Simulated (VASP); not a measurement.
# TaN (P-6m2) in VASP: further runs

Runs on TaN. Level: PBEsol. Tasks: electric field gradients.

All numbers are computed with VASP 6.6.1; they aren't measurements. Logs are shortened: lines on timing, memory, paths and dates and some standing lists are left out, and cuts for length are marked.

### 1 The cell of the first run

Symmetry: P-6m2, No. 187, hexagonal system. The conventional cell has a = 2.938 Å, b = 2.938 Å, c = 2.969 Å, α = 90.00°, β = 90.00°, γ = 120.00°. Ta (site symmetry -6m2) has 6 N at 2.25 Å and 8 Ta at 2.94 to 2.97 Å within 3.0 Å. Within 3.0 Å of N (site symmetry -6m2) lie 6 Ta at 2.25 Å and 8 N at 2.94 to 2.97 Å.

### 2 Electric field gradients, PBEsol (zz strain of +3 %)

Contents of INCAR:

```
  PREC = Accurate
  ENCUT = 520
  EDIFF = 1E-8
  ISMEAR = -1
  SIGMA = 0.02
  LREAL = F
  LASPH = T
  NELM = 120
  ALGO = Normal
  ISIF = 2
  LWAVE = F
  LCHARG = F
  GGA = PS
  LEFG = T
  NBANDS = 15
  GGA_COMPAT = F
```

Contents of KPOINTS:

```
regular mesh
0
Gamma
  12 12 10
```

Contents of POSCAR:

```
TaN
1.0
    2.9379988584      0.0000000000      0.0000000000
   -1.4689994292      2.5443816477      0.0000000000
    0.0000000000      0.0000000000      2.9694900000
Ta N
1 1
Direct
    0.3333333333      0.6666666667      0.5000000000
    0.0000000000      0.0000000000      0.0000000000
```

Potentials or basis: VASP PAW PBE potentials, release 64 (Ta_pv, N).

Started as:

```bash
cat potpaw_PBE.64/Ta_pv/POTCAR potpaw_PBE.64/N/POTCAR > POTCAR
mpirun -np 1 vasp_std > vasp.out
```

OUTCAR:

```text
PREC = Accurate
   ENCUT = 520
   EDIFF = 1E-8
   ISMEAR = -1
   LREAL = F
   LASPH = T
   NELM = 120
   ISIF = 2
   GGA = PS

 ion  position               nearest neighbor table
   1  0.333  0.667  0.500-   2 2.25   2 2.25   2 2.25   2 2.25   2 2.25   2 2.25
   2  0.000  0.000  0.000-   1 2.25   1 2.25   1 2.25   1 2.25   1 2.25   1 2.25

  LATTYP: Found a hexagonal cell.
 ALAT       =     2.9379988584
 C/A-ratio  =     1.0107185684

  Lattice vectors:

 A1 = (   2.9379988584,   0.0000000000,   0.0000000000)
 A2 = (  -1.4689994292,   2.5443816477,   0.0000000000)
 A3 = (   0.0000000000,   0.0000000000,   2.9694900000)

Analysis of symmetry for initial positions (statically):
=====================================================================
 Subroutine PRICEL returns:
 Original cell was already a primitive cell.

 Routine SETGRP: Setting up the symmetry group for a
 hexagonal supercell.

 Subroutine GETGRP returns: Found 12 space group operations
 (whereof 12 operations were pure point group operations)
 out of a pool of 24 trial point group operations.

The static configuration has the point symmetry D_3h.

Analysis of symmetry for dynamics (positions and initial velocities):
=====================================================================
 Subroutine PRICEL returns:
 Original cell was already a primitive cell.

 Routine SETGRP: Setting up the symmetry group for a
 hexagonal supercell.

 Subroutine GETGRP returns: Found 12 space group operations
 (whereof 12 operations were pure point group operations)
 out of a pool of 24 trial point group operations.

The dynamic configuration has the point symmetry D_3h.

 Subroutine INISYM returns: Found 12 space group operations
 (whereof 12 operations are pure point group operations),
 and found     1 'primitive' translations

----------------------------------------------------------------------------------------

                                     Primitive cell

  volume of cell :      22.1981

  direct lattice vectors                    reciprocal lattice vectors
     2.937998858  0.000000000  0.000000000     0.340367729  0.196511400  0.000000000
    -1.468999429  2.544381648  0.000000000     0.000000000  0.393022800  0.000000000
     0.000000000  0.000000000  2.969490000     0.000000000  0.000000000  0.336758164

  length of vectors
     2.937998858  2.937998858  2.969490000     0.393022800  0.393022800  0.336758164

  position of ions in fractional coordinates (direct lattice)
     0.333333333  0.666666667  0.500000000
     0.000000000  0.000000000  0.000000000

  ion indices of the primitive-cell ions
   primitive index   ion index
                 1           1
                 2           2

----------------------------------------------------------------------------------------

 KPOINTS: regular mesh

Automatic generation of k-mesh.
 Grid dimensions read from file:
 generate k-points for:   12   12   10

 Generating k-lattice:

  Cartesian coordinates                     Fractional coordinates (reciprocal lattice)
     0.028363977  0.016375950  0.000000000     0.083333333  0.000000000  0.000000000
     0.000000000  0.032751900  0.000000000     0.000000000  0.083333333  0.000000000
     0.000000000  0.000000000  0.033675816     0.000000000  0.000000000  0.100000000

  Length of vectors
     0.032751900  0.032751900  0.033675816

  Shift w.r.t. Gamma in fractional coordinates (k-lattice)
     0.000000000  0.000000000  0.000000000

 Subroutine IBZKPT returns following result:
 ===========================================

 Found    114 irreducible k-points:

 Following reciprocal coordinates:
            Coordinates               Weight
  0.000000  0.000000  0.000000      1.000000
  0.083333  0.000000  0.000000      6.000000
  0.166667  0.000000  0.000000      6.000000
  0.250000  0.000000  0.000000      6.000000
  0.333333  0.000000  0.000000      6.000000
  0.416667  0.000000  0.000000      6.000000
[... 16 lines left out ...]
  0.250000  0.000000  0.100000     12.000000
  0.333333  0.000000  0.100000     12.000000
 [... further k-points ...]
   k-points           NKPTS =    114   k-points in BZ     NKDIM =    114   number of bands    NBANDS=     15
   number of dos      NEDOS =    301   number of ions     NIONS =      2
   total plane-waves  NPLWV =  13824
   dimension x,y,z NGX =    24 NGY =   24 NGZ =   24
   dimension x,y,z NGXF=    48 NGYF=   48 NGZF=   48
   ions per type =               1   1
   NGX,Y,Z   is equivalent  to a cutoff of  13.58, 13.58, 13.44 a.u.
   NGXF,Y,Z  is equivalent  to a cutoff of  27.16, 27.16, 26.87 a.u.
 SYSTEM =  unknown system
   PREC   = accura    normal or accurate (medium, high low for compatibility)
   ISTART =      0    job   : 0-new  1-cont  2-samecut
   ICHARG =      2    charge: 1-file 2-atom 10-const
   ISPIN  =      1    spin polarized calculation?
   LNONCOLLINEAR =      F non collinear calculations
   LSORBIT =      F    spin-orbit coupling
   LASPH  =      T    aspherical Exc in radial PAW
   ENCUT  =  520.0 eV  38.22 Ry    6.18 a.u.   5.46  5.46  5.52*2*pi/ulx,y,z
   NELM   =    120;   NELMIN=  2; NELMDL= -5     # of ELM steps
   EDIFF  = 0.1E-07   stopping-criterion for ELM
   LREAL  =      F    real-space projection
   EDIFFG = 0.1E-06   stopping-criterion for IOM
   NSW    =      0    number of steps for IOM
   IBRION =     -1    ionic relax: 0-MD 1-quasi-New 2-CG
   NFREE  =      0    steps in history (QN), initial steepest desc. (CG)
   ISIF   =      2    stress and relaxation
   ISYM   =      2    0-nonsym 1-usesym 2-fastsym
   POTIM  = 0.5000    time-step for ionic-motion
   TEBEG  =    0.0;   TEEND  =   0.0 temperature during run
   PSTRESS=    0.0 pullay stress
   NELECT =      16.0000    total number of electrons
   NUPDOWN=      -1.0000    fix difference up-down
   EMIN   =  10.00;   EMAX   =-10.00  energy-range for DOS
   EFERMI =   0.00;   METHOD = LEGACY
   ISMEAR =    -1;   SIGMA  =   0.02  broadening in eV -4-tet -1-fermi 0-gaus
   EFERMI_NEDOS =   21; number of points for ismear=-14 and -15
   IALGO  =     38    algorithm
   IMIX   =      4    mixing-type and parameters
     AMIX     =   0.40;   BMIX     =  1.00
     AMIX_MAG =   1.60;   BMIX_MAG =  1.00
  volume/ion in A,a.u.               =      11.10        74.90
  Fermi-wavevector in a.u.,A,eV,Ry     =   1.467832  2.773800 29.314156  2.154530
  Thomas-Fermi vector in A             =   2.583402
   LORBIT       =      0    0 simple, 1 ext, 2 COOP (PROOUT), +10 PAW based schemes
   GGA     = PS    functional components
   LHFCALC =     F    Hartree Fock is set to
   AEXX    =    0.0000 exact exchange contribution
   IVDW    =     0    specifies the selected vdW correction
   LEPSILON=     F    determine dielectric tensor
   LRPA    =     F    only Hartree local field effects (RPA)
 non-spin polarized calculation
  energy-cutoff  :      520.00
  volume of cell :       22.20
 maximum number of plane-waves:       623
 NGX is ok and might be reduce to    24

 number of electron      16.0000003 magnetization

 Free energy of the ion-electron system (eV)
  ---------------------------------------------------
  ext. energy  EPLUGINS =         0.00000000
  ---------------------------------------------------
  free energy    TOTEN  =       -23.73979564 eV

  energy without entropy =      -23.73970364  energy(sigma->0) =      -23.73974964

 E-fermi :   7.8571     XC(G=0): -13.3491

 val. band max:        7.7603101687   @ k =   0.0000   0.0000   0.4000
 cond. band min:       7.8905459203   @ k =   0.0833   0.0000   0.5000
 fundamental gap:      0.1302357516
 Fermi energy:         7.8571281880

 k-point     1 :       0.0000    0.0000    0.0000
  band No.  band energies     occupation
      1     -27.1633      2.00000
      2     -26.8088      2.00000
      3     -26.8088      2.00000
      4      -9.6935      2.00000
      5       3.5786      2.00000
      6       3.5786      2.00000
      7       3.5881      2.00000
      8       4.7363      2.00000
      9      10.0162      0.00000
     10      11.0801      0.00000
     11      11.0801      0.00000
     12      11.5398      0.00000
     13      11.5398      0.00000
     14      20.5567      0.00000
     15      21.0602      0.00000

 k-point     2 :       0.0833    0.0000    0.0000
  band No.  band energies     occupation
      1     -27.1537      2.00000
      2     -26.8818      2.00000
      3     -26.8245      2.00000
      4      -9.5532      2.00000
      5       3.1326      2.00000
      6       3.6831      2.00000
      7       3.8053      2.00000
      8       4.5325      2.00000
      9      10.4400      0.00000
     10      10.8699      0.00000
     11      11.1126      0.00000
     12      11.4638      0.00000
     13      11.7252      0.00000
     14      20.5705      0.00000
     15      21.0568      0.00000

 k-point     3 :       0.1667    0.0000    0.0000
  band No.  band energies     occupation
      1     -27.1276      2.00000
      2     -27.0766      2.00000
      3     -26.8671      2.00000
      4      -9.1652      2.00000
      5       2.2138      2.00000
      6       3.9574      2.00000
      7       4.0345      2.00000
      8       4.2890      2.00000
      9      10.0508      0.00000
     10      11.2543      0.00000
     11      11.2633      0.00000
     12      11.7627      0.00000
     13      12.1300      0.00000
     14      20.5901      0.00000
     15      21.0490      0.00000
[... 343 lines left out ...]
 k-point    23 :       0.2500    0.0000    0.1000
  band No.  band energies     occupation
      1     -27.3254      2.00000
      2     -27.1570      2.00000
      3     -26.9185      2.00000
      4      -8.5079      2.00000
      5       1.2886      2.00000
      6       2.9941      2.00000
      7       4.2156      2.00000
      8       5.1339      2.00000
      9       9.8422      0.00000
     10      10.3292      0.00000
     11      11.8313      0.00000
     12      12.3471      0.00000
     13      13.7465      0.00000
     14      20.4563      0.00000
     15      21.0338      0.00000

 k-point    24 :       0.3333    0.0000    0.1000
  band No.  band energies     occupation
      1     -27.5688      2.00000
      2     -27.1193      2.00000
      3     -26.9751      2.00000
      4      -7.9822      2.00000
      5       0.4505      2.00000
      6       2.7208      2.00000
      7       4.3964      2.00000
      8       5.1106      2.00000
      9      10.2816      0.00000
     10      10.6241      0.00000
     11      12.0551      0.00000
     12      12.5685      0.00000
     13      14.5736      0.00000
     14      20.6508      0.00000
     15      21.0522      0.00000

 [... further k-points ...]

------------------------ aborting loop because EDIFF is reached ----------------------------------------

  FORCE on cell =-STRESS in cart. coord.  units (eV):
  Direction    XX          YY          ZZ          XY          YZ          ZX
  --------------------------------------------------------------------------------------
  -------------------------------------------------------------------------------------
  Total       -1.0989580     -1.0989580     -3.7134569      0.0000000      0.0000000      0.0000000
  in kB      -79.3187626    -79.3187626   -268.0237199      0.0000000      0.0000000      0.0000000
  external PRESSURE =    -142.2204150 kB  Pullay stress =       0.0000000 kB

 VOLUME and BASIS-vectors are now :
 -----------------------------------------------------------------------------
  energy-cutoff  :      520.00
  volume of cell :       22.20
      direct lattice vectors                 reciprocal lattice vectors
     2.937998858  0.000000000  0.000000000     0.340367729  0.196511400  0.000000000
    -1.468999429  2.544381648  0.000000000     0.000000000  0.393022800  0.000000000
     0.000000000  0.000000000  2.969490000     0.000000000  0.000000000  0.336758164

 POSITION                                       TOTAL-FORCE (eV/Angst)
 -----------------------------------------------------------------------------------
     -0.00000      1.69625      1.48474         0.000000     -0.000000      0.000000
      0.00000      0.00000      0.00000        -0.000000      0.000000      0.000000
 -----------------------------------------------------------------------------------
    total drift:                                0.000000     -0.000000     -0.000000

  FREE ENERGIE OF THE ION-ELECTRON SYSTEM (eV)
  ---------------------------------------------------
  free  energy   TOTEN  =       -23.7397956386 eV

  energy  without entropy=      -23.7397036356  energy(sigma->0) =      -23.73974964

 Electric field gradients (V/A^2)
---------------------------------------------------------------------
 ion       V_xx      V_yy      V_zz      V_xy      V_xz      V_yz
---------------------------------------------------------------------
   1     -20.831   -20.831    41.662     0.000     0.000    -0.000
   2      -2.998    -2.997     5.996     0.001    -0.000     0.000
---------------------------------------------------------------------

 Electric field gradients after diagonalization (V/A^2)
 (convention: |V_zz| > |V_xx| > |V_yy|)
----------------------------------------------------------------------
 ion       V_xx      V_yy      V_zz     asymmetry (V_yy - V_xx)/ V_zz
----------------------------------------------------------------------
   1     -20.831   -20.830    41.662       0.000
   2      -2.999    -2.997     5.996       0.000
----------------------------------------------------------------------

           NMR quadrupolar parameters

 Cq : quadrupolar parameter    Cq=e*Q*V_zz/h
 eta: asymmetry parameters     (V_yy - V_xx)/ V_zz
 Q  : nuclear electric quadrupole moment in mb (millibarn)
----------------------------------------------------------------------
 ion       Cq(MHz)       eta       Q (mb)
----------------------------------------------------------------------
   1       0.101       0.000       1.000
   2       0.014       0.000       1.000
----------------------------------------------------------------------
```

It took 25 s on 1 thread of Intel Xeon (Emerald Rapids), shared host; peak memory 0.17 GiB.

Results:

```
Free energy                             : -23.7398 eV
Pressure                                : -14.2 GPa
Band gap on the k mesh                  : zero (bands 8 and 9 overlap by 0.33 eV)
Largest electric field gradient by atom : Ta +41.7; N +6.0 V/Å²
```

Stress tensor (GPa, compression positive):
```
 -7.93   0.00   0.00
  0.00  -7.93   0.00
  0.00   0.00 -26.80
```

Electric field gradients, principal values (V/Å²):
| atom | least | middle | greatest (by size) |
| --- | --- | --- | --- |
| 1 Ta | -20.830 | -20.831 | 41.662 |
| 2 N | -2.997 | -2.999 | 5.996 |

Caveat: the cell differs from its parent crystal (zz strain of +3 %); the stress differs along the axes, from -27 to -8 GPa; without QUAD_EFG the Cq values of the log hold for a quadrupole moment of 1 mb, not for the nuclei; the PAW data sets were made with another functional, which shifts forces and pressure a little; spin-orbit coupling is left out, which moves the levels of the heavy elements.

(Continued in part 2 of 2.)

The gap in the log of VASP goes by the Fermi energy; the results here count the filled bands.